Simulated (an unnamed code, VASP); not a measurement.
One calculation of YN, two programs

```xyz
2
Lattice="0.0000 2.3887 2.3887 2.3887 0.0000 2.3887 2.3887 2.3887 0.0000" Properties=species:S:1:pos:R:3 pbc="T T T"
Y     0.0000    0.0000    0.0000
N     2.3887    2.3887    2.3887
```

Alike in both runs: task electric field gradients; functional PBE; k mesh 9 × 9 × 9; occupations fermi-dirac, width 0.03 eV; no spin polarisation.

|  | VASP | unnamed code |
| --- | --- | --- |
| version | VASP 6.6.1 | unnamed code |
| potentials or method | VASP PAW PBE potentials, release 64 (Y_sv, N), cutoff 520 eV | all-electron PAW with datasets made for the crystal, scalar-relativistic |

|  | VASP | unnamed code | unnamed code less VASP |
| --- | --- | --- | --- |
| pressure (GPa) | 14.8 | 15.0 | +0.26 |

The unnamed code ran all-electron here, and VASP with PAW potentials.

Run times:

- unnamed code: 4.5 s of wall time on 1 thread of an Arm Neoverse V1, started by `dft run input.yaml --threads 1 --pin off --max-ram 3072MiB --backend cpu --events-out ev --progress --plain --runs-dir out`.

Each run was timed once on a shared host, so it is rough. A time includes anything else that the run computed. The unnamed code was a development build. These times show the scale of the cost.
